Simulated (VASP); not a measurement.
Input of a VASP 6.6.1 run:

INCAR

```
SYSTEM = TePb
PREC     = Accurate       ! precision mode
ENCUT    = 500            ! plane-wave cutoff, eV
EDIFF    = 1E-6           ! SCF threshold, eV
ISMEAR   = 0              ! smearing method
SIGMA    = 0.01           ! smearing width, eV
LREAL    = .False.        ! projectors in reciprocal space
LASPH    = .True.         ! aspherical terms in the spheres
NELM     = 120            ! most SCF steps
ALGO     = Normal         ! electronic algorithm
ISIF     = 2              ! what is computed and relaxed
LWAVE    = .False.        ! write WAVECAR
LCHARG   = .False.        ! write CHGCAR
GGA      = PE             ! functional
NBANDS   = 17             ! bands
GGA_COMPAT= .False.
```

The input KPOINTS:

```
regular mesh
0
Gamma
  6 6 6
  0 0 0
```

The input POSCAR:

```
TePb
1.0
    0.0000000000      3.2887871643      3.2887871643
    3.2310000000      0.0000000000      3.2887871643
    3.2310000000      3.2887871643      0.0000000000
Te Pb
1 1
Direct
    0.5000000000      0.5000000000      0.5000000000
    0.0000000000      0.0000000000      0.0000000000
```

Potentials or basis: VASP PAW PBE potentials, release 64 (Te, Pb_d).

The run is started by

```console
$ cat potpaw_PBE.64/Te/POTCAR potpaw_PBE.64/Pb_d/POTCAR > POTCAR
$ mpirun -np 1 vasp_std > vasp.out
```

Task: Predict the band gap on the k mesh.

Result: 0.79 eV.

Task: Estimate the pressure.

Result: 0.5 GPa.

Stress tensor (GPa, compression positive):
```
 1.82  0.00  0.00
 0.00 -0.10  0.00
 0.00  0.00 -0.10
```

Caveat: spin-orbit coupling is left out, which moves the levels of the heavy elements. A k mesh can miss the band edges.

The PBE single point behind this (2 atoms in its input) needed 55 s (wall time) on one MPI rank of Intel Xeon 8259CL. The host was shared with other jobs.
